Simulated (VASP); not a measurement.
AlIn2As2P:

```
Al In P As
1.0
     4.22818    0.00000    0.00000
     0.00000    4.22818    0.00000
     0.00000    0.00000    7.44881
Al In P As
1 2 1 2
Cartesian
  0.0000 0.0000 6.3417
  2.1141 2.1141 1.6127
  0.0000 0.0000 1.3728
  0.0000 0.0000 3.4585
  2.1141 0.0000 2.6787
  0.0000 2.1141 2.6787
```

The cell was generated, and may not be a known phase.

| Quantity | Value |
| --- | --- |
| Program | VASP 6.6.1 |
| Task | relaxation of cell and atoms |
| Functional | PBE |
| Potentials or basis | VASP PAW PBE potentials, release 64 (Al, In_d, P, As) |
| Cutoff | 600 eV |
| k mesh | 4 × 4 × 4 |
| Occupations | gaussian, width 0.1 eV |
| Spin | no spin polarisation |

At the start: pressure 51.2 GPa; volume 22.19 Å³/atom.

Problem. Where does the relaxation end?

Solution. Over 25 steps the energy falls by 1789.3 meV/atom and the volume is 32.93 Å³/atom (+48.4 %); space group P4mm (No. 99, to 0.1 Å) before and after.

Step by step:
```tsv
step	energy change (eV)	largest force (eV/Å)	pressure (GPa)	volume (Å³)
1	0.0000	13.4085	51.19	133.17
2	-5.4401	3.1427	-4.78	321.81
3	-9.6273	2.7696	-0.99	203.04
4	-9.6604	2.7527	-0.51	200.04
5	-9.6910	2.7126	0.68	193.48
6	-10.1342	1.0617	-0.65	198.73
7	-10.2265	0.7272	-1.08	201.50
8	-10.2704	0.6137	-1.59	207.03
9	-10.4129	0.6211	-0.28	196.99
10	-10.4475	0.8539	1.02	189.17
11	-10.5517	0.6221	0.62	189.29
12	-10.5813	0.4485	0.39	189.38
13	-10.5821	0.4690	0.40	189.37
14	-10.6104	0.3594	-0.25	192.80
15	-10.6137	0.3861	-0.53	194.44
16	-10.6372	0.3077	-0.17	192.26
17	-10.6507	0.3601	0.50	188.71
18	-10.6652	0.3180	0.42	189.45
19	-10.6811	0.3867	0.26	191.66
20	-10.7011	0.4087	-0.05	194.28
21	-10.7153	0.4256	-0.57	199.17
22	-10.7290	0.2129	-0.27	198.46
23	-10.7325	0.0774	-0.03	197.92
24	-10.7347	0.0551	0.01	197.77
25	-10.7358	0.0385	0.07	197.56
```

Final structure:
```xyz
6
Lattice="4.6960 0.0000 0.0000 0.0000 4.6960 0.0000 0.0000 0.0000 8.9588" Properties=species:S:1:pos:R:3 pbc="T T T"
Al    0.0000    0.0000    6.8418
In    2.3480    2.3480    1.9719
In    0.0000    0.0000    1.0265
P     0.0000    0.0000    4.4682
As    2.3480    0.0000    3.7562
As    0.0000    2.3480    3.7562
```

Caveat: the k points lie up to 0.33 Å⁻¹ apart in the final cell, too coarse for converged energies and pressures of a metal; the volume moved by over 15 % at a fixed basis, so the end points are rough.

Run time: the PBE cell relaxation behind this (6 atoms in its input) took 31 min on one MPI rank of Intel Xeon 6975P-C (Granite Rapids). Launch command: `mpirun -np 1 vasp_std > vasp.out`. The host was shared with other jobs, which can slow a run.
